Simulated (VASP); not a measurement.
Wanted: the native input for a VASP 6.6.1 run.

| Quantity | Value |
| --- | --- |
| Task | relaxation of the atoms |
| Functional | r2SCAN |
| Potentials or basis | VASP PAW PBE potentials, release 64 (O) |
| Cutoff | 520 eV |
| k mesh | 1 × 1 × 1 |
| Occupations | fermi-dirac, width 0.01 eV |
| Spin | collinear spin, ferromagnetic start |
| Starting moments | [1.0, 1.0] μB |
| Dipole correction | no |
| Further INCAR settings | ALGO = Normal; EDIFF = 1e-07; IBRION = 2; EDIFFG = -0.01; NSW = 80 |

System: O2, in a box.

```
CELL_PARAMETERS angstrom
12.00000 0.00000 0.00000
0.00000 12.30000 0.00000
0.00000 0.00000 12.60000
ATOMIC_POSITIONS crystal
O 0.50000 0.50000 0.45159
O 0.50000 0.50000 0.54841
```

One way to write it, as run:

POSCAR

```
O
1.0
   12.0000000000      0.0000000000      0.0000000000
    0.0000000000     12.3000000000      0.0000000000
    0.0000000000      0.0000000000     12.6000000000
O
2
Direct
    0.5000000000      0.5000000000      0.4515873016
    0.5000000000      0.5000000000      0.5484126984
```

INCAR.step1

```
SYSTEM = O
PREC = Accurate
ENCUT = 520
ISMEAR = -1
SIGMA = 0.01
LREAL = .False.
LASPH = .True.
NELM = 150
ISPIN = 2
MAGMOM = 1 1
GGA = PE
ALGO = Normal
EDIFF = 1E-4
LWAVE = .True.
LCHARG = .False.
```

INCAR.step2

```
SYSTEM = O
PREC = Accurate
ENCUT = 520
EDIFF = 1E-7
ISMEAR = -1
SIGMA = 0.01
LREAL = .False.
LASPH = .True.
NELM = 150
ALGO = Normal
ISIF = 2
LWAVE = .False.
LCHARG = .False.
ISPIN = 2
MAGMOM = 1 1
LORBIT = 11
METAGGA = R2SCAN
LMIXTAU = .True.
IBRION = 2
NSW = 80
EDIFFG = -0.01
ISTART = 1
```

KPOINTS

```
Automatic mesh
0
Gamma
  1 1 1
  0 0 0
```

Potentials or basis: VASP PAW PBE potentials, release 64 (O).

Command:

```bash
$ cat potpaw_PBE.64/O/POTCAR > POTCAR
$ cp INCAR.step1 INCAR
$ mpirun -np 1 vasp_gam > vasp.out
$ cp INCAR.step2 INCAR
$ mpirun -np 1 vasp_gam > vasp.out
```

Results of the run:

```json
{
  "Energy gained by relaxing": "0.1 meV/atom",
  "Ionic steps": "3",
  "Gap between the frontier levels": "3.44 eV",
  "Net moment": "2.00 μB per cell",
  "Site moments": "O +0.83 μB",
  "Valence electrons inside the program's atomic spheres": "O 4.92"
}
```

Caveat: the standard files for N, O and F lose accuracy on very short bonds.

It took 38 min on 1 thread of Intel(R) Xeon(R) Platinum 8559C (Emerald Rapids) (shared host), peak memory 2.6 GiB.
